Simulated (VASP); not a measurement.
# Ga (C2/c) in VASP: further runs

Ga is run at these levels: revPBE; tasks: single point.

Everything below comes from runs of VASP 6.6.1. Logs are shortened: lines on timing, memory, paths and dates and some standing lists are left out, and cuts for length are marked.

## Step 1: The cell of the first run

Symmetry: C2/c, No. 15, monoclinic system. Conventional cell: a = 2.835 Å, b = 6.945 Å, c = 4.122 Å, α = 90.00°, β = 99.43°, γ = 90.00°. Within 3.8 Å of Ga (site symmetry 2) lie 14 Ga at 2.79 to 3.75 Å.

## Step 2: Single point, revPBE

The input, INCAR:

```
PREC = Accurate ; ENCUT = 520
EDIFF = 1E-6 ; ISMEAR = -1
SIGMA = 0.1 ; LREAL = False
LASPH = True ; NELM = 60
ALGO = Normal ; ISIF = 2
LWAVE = False ; LCHARG = False
GGA = RE ; ISYM = 0
NBANDS = 20
```

The input, KPOINTS:

```
Automatic mesh
0
Gamma
  12 12 8
```

The input, POSCAR:

```
Ga
1.0
   -2.5509195989      2.3596092127      1.4108227637
    2.3596092127     -2.5509195989      1.4108227637
    3.0077229253      3.0077229253     -1.7612080863
Ga
2
Direct
    0.9892656099      0.0107343901      0.0000000000
    0.7607343901      0.2392656099      0.5000000000
```

Potentials or basis: VASP PAW PBE potentials, release 64 (Ga_d).

Run with:

```bash
> cat potpaw_PBE.64/Ga_d/POTCAR > POTCAR
> mpirun -np 1 vasp_std > vasp.out
```

OUTCAR:

```text
PREC = Accurate
   ENCUT = 520
   EDIFF = 1E-6
   ISMEAR = -1
   LREAL = False
   LASPH = True
   NELM = 60
   ISIF = 2
   GGA = RE
   ISYM = 0

 ion  position               nearest neighbor table
   1  0.989  0.011  0.000-   2 2.79   2 2.79   2 2.80   2 2.80
   2  0.761  0.239  0.500-   1 2.79   1 2.79   1 2.80   1 2.80

IMPORTANT INFORMATION: All symmetrisations will be switched off!
NOSYMM: (Re-)initialisation of all symmetry stuff for point group C_1.

----------------------------------------------------------------------------------------

                                     Primitive cell

  volume of cell :      40.0198

  direct lattice vectors                    reciprocal lattice vectors
    -2.550919599  2.359609213  1.410822764     0.006230325  0.209874380  0.369055243
     2.359609213 -2.550919599  1.410822764     0.209874380  0.006230325  0.369055243
     3.007722925  3.007722925 -1.761208086     0.173111537  0.173111537  0.023474270

  length of vectors
     3.750382288  3.750382288  4.603764581     0.424603161  0.424603161  0.245939524

  position of ions in fractional coordinates (direct lattice)
     0.989265610  0.010734390  0.000000000
     0.760734390  0.239265610  0.500000000

  ion indices of the primitive-cell ions
   primitive index   ion index
                 1           1
                 2           2

----------------------------------------------------------------------------------------

 KPOINTS: Automatic mesh

Automatic generation of k-mesh.
 Grid dimensions read from file:
 generate k-points for:   12   12    8

 Generating k-lattice:

  Cartesian coordinates                     Fractional coordinates (reciprocal lattice)
     0.000519194  0.017489532  0.030754604     0.083333333  0.000000000 -0.000000000
     0.017489532  0.000519194  0.030754604     0.000000000  0.083333333 -0.000000000
     0.021638942  0.021638942  0.002934284     0.000000000  0.000000000  0.125000000

  Length of vectors
     0.035383597  0.035383597  0.030742441

  Shift w.r.t. Gamma in fractional coordinates (k-lattice)
     0.000000000  0.000000000  0.000000000

 Subroutine IBZKPT returns following result:
 ===========================================

 Found    580 irreducible k-points:

 Following reciprocal coordinates:
            Coordinates               Weight
  0.000000  0.000000  0.000000      1.000000
  0.083333 -0.000000  0.000000      2.000000
  0.000000 -0.083333  0.000000      2.000000
  0.166667 -0.000000 -0.000000      2.000000
  0.000000 -0.166667  0.000000      2.000000
  0.250000 -0.000000 -0.000000      2.000000
[... 16 lines left out ...]
  0.500000  0.083333  0.000000      2.000000
 -0.083333  0.500000  0.000000      2.000000
 [... further k-points ...]
   k-points           NKPTS =    580   k-points in BZ     NKDIM =    580   number of bands    NBANDS=     20
   number of dos      NEDOS =    301   number of ions     NIONS =      2
   total plane-waves  NPLWV =  28224
   dimension x,y,z NGX =    28 NGY =   28 NGZ =   36
   dimension x,y,z NGXF=    56 NGYF=   56 NGZF=   72
   ions per type =               2
   NGX,Y,Z   is equivalent  to a cutoff of  12.41, 12.41, 13.00 a.u.
   NGXF,Y,Z  is equivalent  to a cutoff of  24.82, 24.82, 26.00 a.u.
 SYSTEM =  unknown system
   PREC   = accura    normal or accurate (medium, high low for compatibility)
   ISTART =      0    job   : 0-new  1-cont  2-samecut
   ICHARG =      2    charge: 1-file 2-atom 10-const
   ISPIN  =      1    spin polarized calculation?
   LNONCOLLINEAR =      F non collinear calculations
   LSORBIT =      F    spin-orbit coupling
   LASPH  =      T    aspherical Exc in radial PAW
   ENCUT  =  520.0 eV  38.22 Ry    6.18 a.u.   6.97  6.97  8.56*2*pi/ulx,y,z
   NELM   =     60;   NELMIN=  2; NELMDL= -5     # of ELM steps
   EDIFF  = 0.1E-05   stopping-criterion for ELM
   LREAL  =      F    real-space projection
   EDIFFG = 0.1E-04   stopping-criterion for IOM
   NSW    =      0    number of steps for IOM
   IBRION =     -1    ionic relax: 0-MD 1-quasi-New 2-CG
   NFREE  =      0    steps in history (QN), initial steepest desc. (CG)
   ISIF   =      2    stress and relaxation
   ISYM   =      0    0-nonsym 1-usesym 2-fastsym
   POTIM  = 0.5000    time-step for ionic-motion
   TEBEG  =    0.0;   TEEND  =   0.0 temperature during run
   PSTRESS=    0.0 pullay stress
   NELECT =      26.0000    total number of electrons
   NUPDOWN=      -1.0000    fix difference up-down
   EMIN   =  10.00;   EMAX   =-10.00  energy-range for DOS
   EFERMI =   0.00;   METHOD = LEGACY
   ISMEAR =    -1;   SIGMA  =   0.10  broadening in eV -4-tet -1-fermi 0-gaus
   EFERMI_NEDOS =   21; number of points for ismear=-14 and -15
   IALGO  =     38    algorithm
   IMIX   =      4    mixing-type and parameters
     AMIX     =   0.40;   BMIX     =  1.00
     AMIX_MAG =   1.60;   BMIX_MAG =  1.00
  volume/ion in A,a.u.               =      20.01       135.03
  Fermi-wavevector in a.u.,A,eV,Ry     =   1.417885  2.679414 27.353128  2.010398
  Thomas-Fermi vector in A             =   2.539068
   LORBIT       =      0    0 simple, 1 ext, 2 COOP (PROOUT), +10 PAW based schemes
   GGA     = RE    functional components
   LHFCALC =     F    Hartree Fock is set to
   AEXX    =    0.0000 exact exchange contribution
   IVDW    =     0    specifies the selected vdW correction
   LEPSILON=     F    determine dielectric tensor
   LRPA    =     F    only Hartree local field effects (RPA)
 non-spin polarized calculation
  energy-cutoff  :      520.00
  volume of cell :       40.02
 maximum number of plane-waves:      1095
   NGX = 13   NGY = 13   NGZ = 17

 number of electron      26.0000002 magnetization

 Free energy of the ion-electron system (eV)
  ---------------------------------------------------
  ext. energy  EPLUGINS =         0.00000000
  ---------------------------------------------------
  free energy    TOTEN  =        -5.17753539 eV

  energy without entropy =       -5.15364203  energy(sigma->0) =       -5.16558871

 E-fermi :   5.0356     XC(G=0): -10.5872

 val. band max:        5.0343715107   @ k =  -0.4167   0.1667   0.1250
 cond. band min:       5.0495875814   @ k =  -0.1667  -0.2500  -0.2500
 fundamental gap:      0.0152160708
 Fermi energy:         5.0355976776

 k-point     1 :       0.0000    0.0000    0.0000
  band No.  band energies     occupation
      1     -10.0311      2.00000
      2      -9.9807      2.00000
      3      -9.9706      2.00000
      4      -9.9659      2.00000
      5      -9.7456      2.00000
      6      -9.7375      2.00000
[... 12 lines left out ...]
     19      16.0331      0.00000
     20      17.8998      0.00000

 k-point     2 :       0.0833   -0.0000    0.0000
  band No.  band energies     occupation
      1     -10.0294      2.00000
      2      -9.9664      2.00000
      3      -9.9580      2.00000
      4      -9.9381      2.00000
      5      -9.7678      2.00000
      6      -9.7580      2.00000
[... 12 lines left out ...]
     19      15.1464      0.00000
     20      18.4481      0.00000

 k-point     3 :       0.0000   -0.0833    0.0000
  band No.  band energies     occupation
      1     -10.0294      2.00000
      2      -9.9664      2.00000
      3      -9.9580      2.00000
      4      -9.9381      2.00000
      5      -9.7678      2.00000
      6      -9.7580      2.00000
[... 12 lines left out ...]
     19      15.1464      0.00000
     20      18.4482      0.00000

 k-point     4 :       0.1667   -0.0000   -0.0000
  band No.  band energies     occupation
      1     -10.0149      2.00000
      2      -9.9399      2.00000
      3      -9.9191      2.00000
      4      -9.8741      2.00000
      5      -9.8023      2.00000
      6      -9.7919      2.00000
[... 12 lines left out ...]
     19      15.0169      0.00000
     20      15.8670      0.00000

 k-point     5 :       0.0000   -0.1667    0.0000
  band No.  band energies     occupation
      1     -10.0149      2.00000
      2      -9.9399      2.00000
      3      -9.9191      2.00000
      4      -9.8741      2.00000
      5      -9.8023      2.00000
      6      -9.7919      2.00000
[... 12 lines left out ...]
     19      15.0169      0.00000
     20      15.8670      0.00000

 k-point     6 :       0.2500   -0.0000   -0.0000
  band No.  band energies     occupation
      1      -9.9908      2.00000
      2      -9.9139      2.00000
      3      -9.8913      2.00000
      4      -9.8449      2.00000
      5      -9.8179      2.00000
      6      -9.7851      2.00000
[... 12 lines left out ...]
     19      14.0183      0.00000
     20      14.3371      0.00000

 k-point     7 :       0.0000   -0.2500    0.0000
  band No.  band energies     occupation
      1      -9.9908      2.00000
      2      -9.9139      2.00000
      3      -9.8913      2.00000
      4      -9.8449      2.00000
      5      -9.8179      2.00000
      6      -9.7851      2.00000
[... 12 lines left out ...]
     19      14.0183      0.00000
     20      14.3371      0.00000
[... 277 lines left out ...]
 k-point    20 :      -0.0833   -0.3333    0.0000
  band No.  band energies     occupation
      1      -9.9752      2.00000
      2      -9.9352      2.00000
      3      -9.8913      2.00000
      4      -9.8541      2.00000
      5      -9.8319      2.00000
      6      -9.7946      2.00000
[... 12 lines left out ...]
     19      14.1690      0.00000
     20      16.5459      0.00000

 k-point    21 :       0.4167    0.0833    0.0000
  band No.  band energies     occupation
      1      -9.9685      2.00000
      2      -9.9412      2.00000
      3      -9.8981      2.00000
      4      -9.8822      2.00000
      5      -9.8051      2.00000
      6      -9.8017      2.00000
[... 12 lines left out ...]
     19      16.2357      0.00000
     20      19.2238      0.00000

 k-point    22 :      -0.0833   -0.4167   -0.0000
  band No.  band energies     occupation
      1      -9.9685      2.00000
      2      -9.9412      2.00000
      3      -9.8981      2.00000
      4      -9.8822      2.00000
      5      -9.8051      2.00000
      6      -9.8017      2.00000
[... 12 lines left out ...]
     19      16.2357      0.00000
     20      19.2239      0.00000

 k-point    23 :       0.5000    0.0833    0.0000
  band No.  band energies     occupation
      1      -9.9642      2.00000
      2      -9.9273      2.00000
      3      -9.9052      2.00000
      4      -9.8767      2.00000
      5      -9.8172      2.00000
      6      -9.7895      2.00000
[... 12 lines left out ...]
     19      15.2714      0.00000
     20      19.5124      0.00000

 k-point    24 :      -0.0833    0.5000    0.0000
  band No.  band energies     occupation
      1      -9.9642      2.00000
      2      -9.9273      2.00000
      3      -9.9052      2.00000
      4      -9.8767      2.00000
      5      -9.8172      2.00000
      6      -9.7895      2.00000
[... 12 lines left out ...]
     19      15.2714      0.00000
     20      19.5124      0.00000

 [... further k-points ...]
[... 5 lines left out ...]
  --------------------------------------------------------------------------------------
  -------------------------------------------------------------------------------------
  Total        0.0457796      0.0457791      0.0473865      0.0036021     -0.0040426     -0.0040414
  in kB        1.8327713      1.8327497      1.8971027      0.1442078     -0.1618440     -0.1617957
  external PRESSURE =       1.8542079 kB  Pullay stress =       0.0000000 kB

 VOLUME and BASIS-vectors are now :
 -----------------------------------------------------------------------------
  energy-cutoff  :      520.00
  volume of cell :       40.02
      direct lattice vectors                 reciprocal lattice vectors
    -2.550919599  2.359609213  1.410822764     0.006230325  0.209874380  0.369055243
     2.359609213 -2.550919599  1.410822764     0.209874380  0.006230325  0.369055243
     3.007722925  3.007722925 -1.761208086     0.173111537  0.173111537  0.023474270

 POSITION                                       TOTAL-FORCE (eV/Angst)
 -----------------------------------------------------------------------------------
     -2.49821      2.30690      1.41082        -0.000816      0.000813     -0.000002
      0.12786      2.68855      0.53022         0.000816     -0.000813      0.000002
 -----------------------------------------------------------------------------------
    total drift:                                0.000004      0.000003     -0.000003

  FREE ENERGIE OF THE ION-ELECTRON SYSTEM (eV)
  ---------------------------------------------------
  free  energy   TOTEN  =        -5.1775353909 eV

  energy  without entropy=       -5.1536420317  energy(sigma->0) =       -5.16558871
```

It took 11 min on 1 thread of Intel Xeon 8259CL, shared host; peak memory 0.47 GiB.

Results:

* Free energy: -5.1775 eV
* Pressure: 0.2 GPa
* Band gap on the k mesh: zero (bands 13 and 14 overlap by 7.98 eV)

Levels at points of the mesh, in eV from the Fermi level:
```csv
k point,band 10,band 11,band 12,band 13,band 14,band 15,band 16,band 17
"(0.00, 0.00, 0.00)",-14.61,-10.62,-1.65,-1.56,1.25,4.93,9.49,10.16
"(0.50, 0.00, 0.00)",-14.63,-4.13,-3.52,-1.59,-1.33,2.11,3.74,5.05
"(0.00, 0.50, 0.00)",-14.63,-4.13,-3.52,-1.59,-1.33,2.11,3.74,5.05
"(0.50, 0.50, 0.00)",-14.68,-7.81,-7.17,1.38,2.26,2.33,2.75,7.75
"(0.00, 0.00, 0.50)",-14.67,-8.32,-8.32,3.71,3.71,5.33,5.33,10.57
"(0.50, 0.00, 0.50)",-14.63,-5.37,-4.41,0.45,1.13,1.69,4.62,5.94
"(0.00, 0.50, 0.50)",-14.63,-5.37,-4.41,0.45,1.13,1.69,4.62,5.94
"(0.50, 0.50, 0.50)",-14.73,-5.92,-5.92,-3.98,-3.98,8.92,8.92,11.57
```

Caveat: the PAW data sets were made with another functional, which shifts forces and pressure a little.

## Step 3: Single point, revPBE (21.61 Å³/atom)

This run uses another cell than the first one, of 21.61 Å³/atom.

The input, INCAR:

```
SYSTEM = Ga
  PREC = Accurate
  ENCUT = 520
  EDIFF = 1E-6
  ISMEAR = -1
  SIGMA = 0.1
  LREAL = .False.
  LASPH = .True.
  NELM = 80
  ALGO = Normal
  ISIF = 2
  LWAVE = .False.
  LCHARG = .True.
  GGA = RE
  LELF = .True.
  LVHAR = .True.
  NBANDS = 20
```

The input, KPOINTS:

```
regular mesh
0
Gamma
  15 15 9
  0 0 0
```

The input, POSCAR:

```
Ga
1.0
   -2.6172066936      2.4209249984      1.4474837946
    2.4209249984     -2.6172066936      1.4474837946
    3.0858803139      3.0858803139     -1.8069740788
Ga
2
Direct
    0.9892656099      0.0107343901      0.0000000000
    0.7607343901      0.2392656099      0.5000000000
```

Potentials or basis: VASP PAW PBE potentials, release 64 (Ga_d).

Run with:

```bash
> cat potpaw_PBE.64/Ga_d/POTCAR > POTCAR
> mpirun -np 1 vasp_std > vasp.out
```

It took 12 min on 1 thread of Intel Xeon 8259CL, shared host; peak memory 0.47 GiB.

Results (log left out):

```
Free energy            : -5.1474 eV
Pressure               : -2.5 GPa
Largest force          : 0.010 eV/Å
Band gap on the k mesh : zero (bands 13 and 14 overlap by 7.03 eV)
```

Forces on the atoms (eV/Å):
```
Ga   0.007 -0.007  0.000
Ga  -0.007  0.007  0.000
```

Stress tensor (GPa, compression positive):
```
-2.31  0.26 -0.11
 0.26 -2.31 -0.11
-0.11 -0.11 -2.76
```

Levels at points of the mesh, in eV from the Fermi level:
| k point | band 11 | band 12 | band 13 | band 14 | band 15 | band 16 |
| --- | --- | --- | --- | --- | --- | --- |
| (0.00, 0.00, 0.00) | -10.09 | -1.80 | -1.46 | 1.25 | 4.86 | 8.90 |

Caveat: the PAW data sets were made with another functional, which shifts forces and pressure a little.

## Step 4: Single point, revPBE (22.41 Å³/atom)

This run uses another cell than the first one, of 22.41 Å³/atom.

The input, INCAR:

```
PREC = Accurate ; ENCUT = 520
EDIFF = 1E-6 ; ISMEAR = -1
SIGMA = 0.1 ; LREAL = False
LASPH = True ; NELM = 80
ALGO = Normal ; ISIF = 2
LWAVE = False ; LCHARG = False
GGA = RE ; NBANDS = 20
```

The input, KPOINTS:

```
Automatic mesh
0
Gamma
  15 15 9
```

The input, POSCAR:

```
Ga
1.0
   -2.6491269943      2.4504513840      1.4651377758
    2.4504513840     -2.6491269943      1.4651377758
    3.1235167099      3.1235167099     -1.8290125200
Ga
2
Direct
    0.9892656099      0.0107343901      0.0000000000
    0.7607343901      0.2392656099      0.5000000000
```

Run with:

```bash
> cat potpaw_PBE.64/Ga_d/POTCAR > POTCAR
> mpirun -np 1 vasp_std > vasp.out
```

Wall time 5.2 min (1 thread of Intel Xeon 8481C, shared host); peak memory 0.48 GiB.

Results (log left out):

- Free energy: -5.1174 eV
- Pressure: -3.4 GPa
- Largest force: 0.013 eV/Å
- Band gap on the k mesh: zero (bands 13 and 14 overlap by 6.76 eV)

Forces in eV/Å, atoms in the order of the input:
```
Ga   0.009 -0.009  0.000
Ga  -0.009  0.009  0.000
```

Stress tensor (GPa, compression positive):
```
-3.28  0.24 -0.09
 0.24 -3.28 -0.09
-0.09 -0.09 -3.71
```

Levels at points of the mesh, in eV from the Fermi level:
| k point | band 11 | band 12 | band 13 | band 14 | band 15 | band 16 |
| --- | --- | --- | --- | --- | --- | --- |
| (0.00, 0.00, 0.00) | -9.85 | -1.92 | -1.38 | 1.24 | 4.82 | 8.62 |

Caveat: the cell stands under tension; the PAW data sets were made with another functional, which shifts forces and pressure a little.

## Step 5: Overview

```tsv
cell	k mesh	gap on the mesh (eV)	pressure (GPa)	largest force (eV/Å)
a = 3.750, b = 3.750, c = 4.604 Å, angles 100.2, 100.2, 135.6°, 2 atoms	12 × 12 × 8	none	0.2	-
a = 3.848, b = 3.848, c = 4.723 Å, angles 100.2, 100.2, 135.6°, 2 atoms	15 × 15 × 9	none	-2.5	0.01
a = 3.895, b = 3.895, c = 4.781 Å, angles 100.2, 100.2, 135.6°, 2 atoms	15 × 15 × 9	none	-3.4	0.01
```

Alike in all rows: task single point; level revPBE; potentials or basis VASP PAW PBE potentials, release 64 (Ga_d); no spin polarisation; cutoff (eV) 520; smearing fermi-dirac 0.1 eV.

Caveats: the PAW data sets were made with another functional, which shifts forces and pressure a little; the cell stands under tension (at least some runs).

Absolute energies hang on the potentials; compare differences alone.
